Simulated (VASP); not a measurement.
# ZrO2 (P4_2/mnm) in VASP: a series of runs

Runs on ZrO2. Level: r2SCAN. Tasks: single point.

All numbers are computed with VASP 6.6.1; they aren't measurements. Logs are shortened: lines on timing, memory, paths and dates and some standing lists are left out, and cuts for length are marked.

### 1 The cell of the first run

Symmetry: P4_2/mnm, No. 136, tetragonal system. Conventional cell: a = 4.868 Å, b = 4.868 Å, c = 3.062 Å, α = 90.00°, β = 90.00°, γ = 90.00°. Within 2.7 Å of Zr (site symmetry mmm) lie 6 O at 2.03 to 2.10 Å. Within 2.7 Å of O (site symmetry m2m) lie 3 Zr at 2.03 to 2.10 Å and 1 O at 2.67 Å.

### 2 Single point, r2SCAN (strain -0.0600 x Voigt [0, 0, 1, 0, 0, 0])

POSCAR

```
ZrO2
1.0
    4.8676509961      0.0000000000      0.0000000000
    0.0000000000      4.8676509961      0.0000000000
    0.0000000000      0.0000000000      3.0616086500
Zr O
2 4
Direct
    0.0000000000      0.0000000000      0.0000000000
    0.5000000000      0.5000000000      0.5000000000
    0.6942437746      0.3057562254      0.0000000000
    0.1942437746      0.1942437746      0.5000000000
    0.8057562254      0.8057562254      0.5000000000
    0.3057562254      0.6942437746      0.0000000000
```

INCAR.step1

```
SYSTEM = ZrO2
PREC = Accurate
ENCUT = 660
ISMEAR = 0
SIGMA = 0.05
LREAL = .FALSE.
LASPH = .TRUE.
NELM = 120
NBANDS = 33
GGA = PE
ALGO = Normal
EDIFF = 1E-5
LWAVE = .TRUE.
LCHARG = .FALSE.
GGA_COMPAT = .FALSE.
```

INCAR.step2

```
SYSTEM = ZrO2
PREC = Accurate
ENCUT = 660
EDIFF = 1E-6
ISMEAR = 0
SIGMA = 0.05
LREAL = .FALSE.
LASPH = .TRUE.
NELM = 120
ALGO = Normal
ISIF = 2
LWAVE = .FALSE.
LCHARG = .FALSE.
METAGGA = R2SCAN
LMIXTAU = .TRUE.
NBANDS = 33
ISTART = 1
GGA_COMPAT = .FALSE.
```

KPOINTS

```
regular mesh
0
G
  6 6 8
  0 0 0
```

Potentials or basis: VASP PAW PBE potentials, release 64 (Zr_sv, O).

Run with:

```
cat potpaw_PBE.64/Zr_sv/POTCAR potpaw_PBE.64/O/POTCAR > POTCAR
cp INCAR.step1 INCAR
mpirun -np 1 vasp_std > vasp.out
cp INCAR.step2 INCAR
mpirun -np 1 vasp_std > vasp.out
```

OUTCAR:

```text
SYSTEM = ZrO2
   PREC = Accurate
   ENCUT = 660
   EDIFF = 1E-6
   ISMEAR = 0
   LREAL = .FALSE.
   LASPH = .TRUE.
   NELM = 120
   ISIF = 2
   METAGGA = R2SCAN
   ISTART = 1

 ion  position               nearest neighbor table
   1  0.000  0.000  0.000-   4 2.03   5 2.03   4 2.03   5 2.03   3 2.10   6 2.10   2 3.77   2 3.77
                             2 3.77   2 3.77   2 3.77   2 3.77   2 3.77   2 3.77
   2  0.500  0.500  0.500-   3 2.03   6 2.03   3 2.03   6 2.03   5 2.10   4 2.10   1 3.77   1 3.77
                             1 3.77   1 3.77   1 3.77   1 3.77   1 3.77   1 3.77
   3  0.694  0.306  0.000-   2 2.03   2 2.03   1 2.10
   4  0.194  0.194  0.500-   1 2.03   1 2.03   2 2.10
   5  0.806  0.806  0.500-   1 2.03   1 2.03   2 2.10
   6  0.306  0.694  0.000-   2 2.03   2 2.03   1 2.10

  LATTYP: Found a simple tetragonal cell.
 ALAT       =     4.8676509961
 C/A-ratio  =     0.6289704526

  Lattice vectors:

 A1 = (   4.8676509961,   0.0000000000,   0.0000000000)
 A2 = (   0.0000000000,   4.8676509961,   0.0000000000)
 A3 = (   0.0000000000,   0.0000000000,   3.0616086500)

Analysis of symmetry for initial positions (statically):
=====================================================================
 Subroutine PRICEL returns:
 Original cell was already a primitive cell.

 Routine SETGRP: Setting up the symmetry group for a
 simple tetragonal supercell.

 Subroutine GETGRP returns: Found 16 space group operations
 (whereof  8 operations were pure point group operations)
 out of a pool of 16 trial point group operations.

The static configuration has the point symmetry D_2h.
 The point group associated with its full space group is D_4h.

Analysis of symmetry for dynamics (positions and initial velocities):
=====================================================================
 Subroutine PRICEL returns:
 Original cell was already a primitive cell.

 Routine SETGRP: Setting up the symmetry group for a
 simple tetragonal supercell.

 Subroutine GETGRP returns: Found 16 space group operations
 (whereof  8 operations were pure point group operations)
 out of a pool of 16 trial point group operations.

The dynamic configuration has the point symmetry D_2h.
 The point group associated with its full space group is D_4h.

 Subroutine INISYM returns: Found 16 space group operations
 (whereof  8 operations are pure point group operations),
 and found     1 'primitive' translations

----------------------------------------------------------------------------------------

                                     Primitive cell

  volume of cell :      72.5418

  direct lattice vectors                    reciprocal lattice vectors
     4.867650996  0.000000000  0.000000000     0.205437900  0.000000000  0.000000000
     0.000000000  4.867650996  0.000000000     0.000000000  0.205437900  0.000000000
     0.000000000  0.000000000  3.061608650     0.000000000  0.000000000  0.326625678

  length of vectors
     4.867650996  4.867650996  3.061608650     0.205437900  0.205437900  0.326625678

  position of ions in fractional coordinates (direct lattice)
     0.000000000  0.000000000  0.000000000
     0.500000000  0.500000000  0.500000000
     0.694243775  0.305756225  0.000000000
     0.194243775  0.194243775  0.500000000
     0.805756225  0.805756225  0.500000000
     0.305756225  0.694243775  0.000000000

  ion indices of the primitive-cell ions
   primitive index   ion index
                 1           1
                 2           2
                 3           3
                 4           4
                 5           5
                 6           6

----------------------------------------------------------------------------------------

 KPOINTS: regular mesh

Automatic generation of k-mesh.
 Grid dimensions read from file:
 generate k-points for:    6    6    8

 Generating k-lattice:

  Cartesian coordinates                     Fractional coordinates (reciprocal lattice)
     0.034239650  0.000000000  0.000000000     0.166666667  0.000000000  0.000000000
[... 55 lines left out ...]
      5     -21.0232      2.00000
      6     -21.0232      2.00000
[... 25 lines left out ...]
     32      13.2448      0.00000
     33      16.4914      0.00000

 k-point     2 :       0.1667    0.0000    0.0000
  band No.  band energies     occupation
      1     -43.7112      2.00000
      2     -43.6721      2.00000
      3     -21.6794      2.00000
      4     -21.6766      2.00000
      5     -21.0677      2.00000
      6     -21.0641      2.00000
[... 25 lines left out ...]
     32      13.4550      0.00000
     33      16.3861      0.00000

 k-point     3 :       0.3333    0.0000    0.0000
  band No.  band energies     occupation
      1     -43.7029      2.00000
      2     -43.6803      2.00000
      3     -21.6017      2.00000
      4     -21.5947      2.00000
      5     -21.1726      2.00000
      6     -21.1641      2.00000
[... 25 lines left out ...]
     32      14.1056      0.00000
     33      15.8797      0.00000

 k-point     4 :       0.5000    0.0000    0.0000
  band No.  band energies     occupation
      1     -43.6916      2.00000
      2     -43.6916      2.00000
      3     -21.5397      2.00000
      4     -21.5397      2.00000
      5     -21.2380      2.00000
      6     -21.2380      2.00000
[... 25 lines left out ...]
     32      14.7132      0.00000
     33      15.2213      0.00000

 k-point     5 :       0.1667    0.1667    0.0000
  band No.  band energies     occupation
      1     -43.7085      2.00000
      2     -43.6747      2.00000
      3     -21.7181      2.00000
      4     -21.5917      2.00000
      5     -21.1730      2.00000
      6     -21.0182      2.00000
[... 604 lines left out ...]
 k-point    22 :       0.1667    0.0000    0.2500
  band No.  band energies     occupation
      1     -43.6514      2.00000
      2     -43.6235      2.00000
      3     -21.6021      2.00000
      4     -21.5509      2.00000
      5     -21.4203      2.00000
      6     -21.4030      2.00000
[... 25 lines left out ...]
     32      14.3999      0.00000
     33      15.5840      0.00000

 k-point    23 :       0.3333    0.0000    0.2500
  band No.  band energies     occupation
      1     -43.6455      2.00000
      2     -43.6294      2.00000
      3     -21.6355      2.00000
      4     -21.5993      2.00000
      5     -21.3498      2.00000
      6     -21.3186      2.00000
[... 25 lines left out ...]
     32      14.3937      0.00000
     33      15.2222      0.00000

 k-point    24 :       0.5000    0.0000    0.2500
  band No.  band energies     occupation
      1     -43.6374      2.00000
      2     -43.6374      2.00000
      3     -21.6327      2.00000
      4     -21.6327      2.00000
      5     -21.2940      2.00000
      6     -21.2940      2.00000
[... 25 lines left out ...]
     32      13.9247      0.00000
     33      15.6390      0.00000

 [... further k-points ...]
[... 5 lines left out ...]
  --------------------------------------------------------------------------------------
  -------------------------------------------------------------------------------------
  Total        5.0624741      5.0624741     16.7819340      0.0000000      0.0000000      0.0000000
  in kB      111.8110824    111.8110824    370.6500393      0.0000000      0.0000000      0.0000000
  external PRESSURE =     198.0907347 kB  Pullay stress =       0.0000000 kB

 VOLUME and BASIS-vectors are now :
 -----------------------------------------------------------------------------
  energy-cutoff  :      660.00
  volume of cell :       72.54
      direct lattice vectors                 reciprocal lattice vectors
     4.867650996  0.000000000  0.000000000     0.205437900  0.000000000  0.000000000
     0.000000000  4.867650996  0.000000000     0.000000000  0.205437900  0.000000000
     0.000000000  0.000000000  3.061608650     0.000000000  0.000000000  0.326625678

 POSITION                                       TOTAL-FORCE (eV/Angst)
 -----------------------------------------------------------------------------------
      0.00000      0.00000      0.00000         0.000000     -0.000000      0.000000
      2.43383      2.43383      1.53080         0.000000     -0.000000      0.000000
      3.37934      1.48831      0.00000         0.534377     -0.534377      0.000000
      0.94551      0.94551      1.53080         0.534377      0.534377     -0.000000
      3.92214      3.92214      1.53080        -0.534377     -0.534377      0.000000
      1.48831      3.37934      0.00000        -0.534377      0.534377     -0.000000
 -----------------------------------------------------------------------------------
    total drift:                                0.000000      0.000000      0.000000

  FREE ENERGIE OF THE ION-ELECTRON SYSTEM (eV)
  ---------------------------------------------------
  free  energy   TOTEN  =       -91.1728341743 eV

  energy  without entropy=      -91.1728341743  energy(sigma->0) =      -91.17283417
```

Run time: 18 min. Hardware: 1 thread of Oxide Virtual Turin-like, shared host; peak memory 0.27 GiB.

What came out:

* Free energy: -91.1728 eV
* Pressure: 19.8 GPa
* Largest force: 0.756 eV/Å
* Band gap on the k mesh: 4.37 eV (least direct gap 4.43 eV)

Forces on the atoms (eV/Å):
```
Zr   0.000  0.000  0.000
Zr   0.000  0.000  0.000
O    0.534 -0.534  0.000
O    0.534  0.534  0.000
O   -0.534 -0.534  0.000
O   -0.534  0.534  0.000
```

Stress tensor (GPa, compression positive):
```
11.18  0.00  0.00
 0.00 11.18  0.00
 0.00  0.00 37.07
```

Levels at points of the mesh, in eV from the valence-band top:
```csv
k point,band 22,band 23,band 24,band 25,band 26,band 27
"(0.00, 0.00, 0.00)",-0.60,-0.57,0.00,4.43,4.52,5.49
"(0.50, 0.00, 0.00)",-1.09,-0.66,-0.66,5.07,5.07,6.50
"(0.50, 0.50, 0.00)",-0.86,-0.82,-0.82,4.37,4.37,5.98
"(0.00, 0.00, 0.50)",-2.02,-0.76,-0.76,5.71,5.71,6.22
"(0.50, 0.00, 0.50)",-1.42,-0.91,-0.91,4.39,4.39,6.88
"(0.50, 0.50, 0.50)",-1.11,-0.39,-0.39,5.29,5.29,6.00
```

Caveat: the cell differs from its parent crystal (strain -0.0600 x Voigt [0, 0, 1, 0, 0, 0]); the stress differs along the axes, from 11 to 37 GPa; the PAW data sets were made with another functional, which shifts forces and pressure a little.

(Continued in part 2 of 2.)
